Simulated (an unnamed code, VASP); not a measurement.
# Sb2Pt in VASP and in the unnamed code

File POSCAR:

```
Sb2Pt
1.0
    6.4200000000      0.0000000000      0.0000000000
    0.0000000000      6.4200000000      0.0000000000
    0.0000000000      0.0000000000      6.4200000000
Sb Pt
8 4
Direct
    0.3743638112      0.3743638112      0.3743638112
    0.1256361888      0.6256361888      0.8743638112
    0.8743638112      0.1256361888      0.6256361888
    0.6256361888      0.8743638112      0.1256361888
    0.6256361888      0.6256361888      0.6256361888
    0.8743638112      0.3743638112      0.1256361888
    0.1256361888      0.8743638112      0.3743638112
    0.3743638112      0.1256361888      0.8743638112
    0.0000000000      0.0000000000      0.0000000000
    0.5000000000      0.0000000000      0.5000000000
    0.5000000000      0.5000000000      0.0000000000
    0.0000000000      0.5000000000      0.5000000000
```

File INCAR.step1:

```
  PREC = Accurate
  ENCUT = 470
  ISMEAR = -1
  SIGMA = 0.05
  LREAL = False
  LASPH = True
  NELM = 120
  NBANDS = 108
  GGA = PE
  ALGO = Normal
  EDIFF = 1E-5
  LWAVE = True
  LCHARG = False
  GGA_COMPAT = False
```

INCAR.step2

```
  PREC = Accurate
  ENCUT = 470
  EDIFF = 1E-7
  ISMEAR = -1
  SIGMA = 0.05
  LREAL = False
  LASPH = True
  NELM = 120
  ALGO = Normal
  ISIF = 2
  LWAVE = False
  LCHARG = False
  METAGGA = R2SCAN
  LMIXTAU = True
  LEFG = True
  NBANDS = 108
  ISTART = 1
  GGA_COMPAT = False
```

KPOINTS

```
Automatic mesh
0
Gamma
  5 5 5
```

Input for the unnamed code:

```yaml
crystal:
  lattice:
    - [6.42, 0.0, 0.0]
    - [0.0, 6.42, 0.0]
    - [0.0, 0.0, 6.42]
  atoms:
    - { symbol: Sb, position: [0.3743638112, 0.3743638112, 0.3743638112] }
    - { symbol: Sb, position: [0.1256361888, 0.6256361888, 0.8743638112] }
    - { symbol: Sb, position: [0.8743638112, 0.1256361888, 0.6256361888] }
    - { symbol: Sb, position: [0.6256361888, 0.8743638112, 0.1256361888] }
    - { symbol: Sb, position: [0.6256361888, 0.6256361888, 0.6256361888] }
    - { symbol: Sb, position: [0.8743638112, 0.3743638112, 0.1256361888] }
    - { symbol: Sb, position: [0.1256361888, 0.8743638112, 0.3743638112] }
    - { symbol: Sb, position: [0.3743638112, 0.1256361888, 0.8743638112] }
    - { symbol: Pt, position: [0.0, 0.0, 0.0] }
    - { symbol: Pt, position: [0.5, 0.0, 0.5] }
    - { symbol: Pt, position: [0.5, 0.5, 0.0] }
    - { symbol: Pt, position: [0.0, 0.5, 0.5] }
kpoints:
  mp_grid: { grid: [5, 5, 5] }
scf:
  occupations: { method: fermi_dirac, width: 0.05 }
hamiltonian:
  xc: r2scan
  pseudopotentials: { kind: paw }
output:
  forces: true
  stress: true
  populations: true
  efg: { quadrupole_moments_barn: { Sb: -0.543 }, contact_densities: true }
```

Alike in both runs: task electric field gradients; functional r2SCAN; k mesh 5 × 5 × 5; occupations fermi-dirac, width 0.05 eV; no spin polarisation.

|  | VASP | unnamed code |
| --- | --- | --- |
| version | VASP 6.6.1 | unnamed code |
| potentials or method | VASP PAW PBE potentials, release 64 (Sb_d_GW, Pt_sv_GW) | plane-wave PAW, scalar-relativistic |
| plane-wave cutoff (eV) | 470 | 500 |
| valence electrons in the cell | 192 | 192 |

The unnamed code gave:

- rms of the force components (eV/Å): 0.068
- size of Vzz on the site where it differs most (V/Å²): 74.5

Estimate VASP's values.

rms of the force components (eV/Å): 0.063; size of Vzz on the site where it differs most (V/Å²): 40.9.

VASP's potentials were made for PBE, not for r2SCAN. Atom by atom the forces differ by 0.004 eV/Å (rms over components). With one functional, cell and mesh, what is left measures potentials, basis and numerics.

Spin-orbit coupling is off throughout.

How long it took:

- unnamed code: 46 s of wall time on 1 thread of an Arm Neoverse V2, started by `dft run input.yaml --threads 1 --pin off --max-ram 3072MiB --backend cpu --events-out ev --progress --plain --runs-dir out`.

Each time is that of a single run on a host shared with other jobs, which can slow it. A time includes anything else that the run computed. The unnamed code was a development build. These times show the scale of the cost.
